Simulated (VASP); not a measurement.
Here is a VASP 6.6.1 calculation.

The input INCAR:

```
  PREC = Accurate
  ENCUT = 500
  EDIFF = 1E-6
  ISMEAR = 0
  SIGMA = 0.01
  LREAL = F
  LASPH = T
  NELM = 120
  ALGO = Normal
  ISIF = 2
  LWAVE = F
  LCHARG = F
  NBANDS = 16
  GGA_COMPAT = F
```

The input KPOINTS:

```
Automatic mesh
0
Gamma
  12 12 12
```

File POSCAR:

```
GaAs
1.0
    0.0000000000      2.8016260664      2.8016260664
    2.8016260664      0.0000000000      2.8016260664
    2.8016260664      2.8016260664      0.0000000000
Ga As
1 1
Direct
    0.0000000000      0.0000000000      0.0000000000
    0.2500000000      0.2500000000      0.2500000000
```

Potentials or basis: VASP PAW LDA potentials, release 64 (Ga_d, As).

The run is started by

```console
$ cat potpaw_LDA.64/Ga_d/POTCAR potpaw_LDA.64/As/POTCAR > POTCAR
$ mpirun -np 1 vasp_std > vasp.out
```

(1) What does it give for the band gap on the k mesh?

(2) What does it give for the pressure?

Results:

(1) 0.54 eV.

(2) 0.3 GPa.

Caveat: semilocal functionals underestimate gaps, and a narrow one can read as zero.

The LDA single point behind this (2 atoms in its input) needed 44 s of wall time on one MPI rank of Intel Xeon 8481C. The host was shared, so the time is rough.
